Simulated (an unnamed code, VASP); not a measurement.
Cs in VASP and in the unnamed code

```
CELL_PARAMETERS angstrom
5.27140 0.00000 0.00000
-2.63570 4.56517 0.00000
0.00000 0.00000 17.27422
ATOMIC_POSITIONS crystal
Cs 0.00000 0.00000 0.00000
Cs 0.00000 0.00000 0.50000
Cs 0.33333 0.66667 0.25000
Cs 0.66667 0.33333 0.75000
```

Alike in both runs: task single point; functional LDA; k mesh 8 × 8 × 3; occupations fermi-dirac, width 0.1 eV; no spin polarisation.

|  | VASP | unnamed code |
| --- | --- | --- |
| version | VASP 6.6.1 | unnamed code |
| potentials or method | VASP PAW LDA potentials, release 64 (Cs_sv) | plane waves (420 eV) with PAW, scalar-relativistic |
| plane-wave cutoff (eV) | 520 | 420 |
| valence electrons in the cell | 36 | 36 |

```tsv
	VASP	unnamed code	unnamed code less VASP
pressure (GPa)	-0.2	-0.2	+0.01
```

The unnamed code warns that its potentials were made for another functional, while VASP's fit it. LDA's correlation is that of Perdew and Zunger in VASP and of Perdew and Wang (1992) in the unnamed code.

Spin-orbit coupling is off throughout.
